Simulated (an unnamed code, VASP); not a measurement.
# Ru in VASP and in the unnamed code

```xyz
2
Lattice="2.7567 0.0000 0.0000 -1.3783 2.3874 0.0000 0.0000 0.0000 4.3533" Properties=species:S:1:pos:R:3 pbc="T T T"
Ru    0.0000    1.5916    1.0883
Ru    1.3783    0.7958    3.2650
```

Alike in both runs: task single point; functional r2SCAN; k mesh 6 × 6 × 4; occupations gaussian, width 0.1 eV; no spin polarisation.

|  | VASP | unnamed code |
| --- | --- | --- |
| version | VASP 6.6.1 | unnamed code |
| potentials or method | VASP PAW PBE potentials, release 64 (Ru_pv) | scalar-relativistic, plane waves, PAW |
| plane-wave cutoff (eV) | 520 | 500 |
| valence electrons in the cell | 28 | 32 |

The unnamed code gave:

| Property | Result |
| --- | --- |
| gap on the k mesh at the Fermi level (eV) | none |
| pressure (GPa) | -16.8 |
| traceless stress, the component that is largest in VASP (GPa) | -4.09 |

What did VASP give for the same quantities?

gap on the k mesh at the Fermi level (eV): none; pressure (GPa): -15.7; traceless stress, the component that is largest in VASP (GPa): -4.01.

VASP's potentials were made for PBE, not for r2SCAN. A gap of «none» marks a metal or a gap that the smearing closes. With one functional, cell and mesh, what is left measures potentials, basis and numerics. VASP's potentials hold 28 valence electrons a cell and the unnamed code's 32, so a difference there can come from the potentials and not from the codes.

The k mesh is coarse, so the values compare programs but aren't converged.

Run times:

|  | VASP | unnamed code |
| --- | --- | --- |
| wall time | not given | 0.82 s |
| run on | 1 core | 1 thread |
| processor | Intel Xeon 6975P-C (Granite Rapids) | virtual AMD Turin (Zen 5) |
| launch command | `mpirun -np 1 vasp_std > vasp.out` | `dft run input.yaml --threads 1 --pin off --max-ram 2560MiB --backend cpu --events-out ev --progress --plain --runs-dir out` |

Each run was timed once on a shared host, so it is rough. A run may also have computed things that aren't shown. The unnamed code was a development build. These times show the scale of the cost.
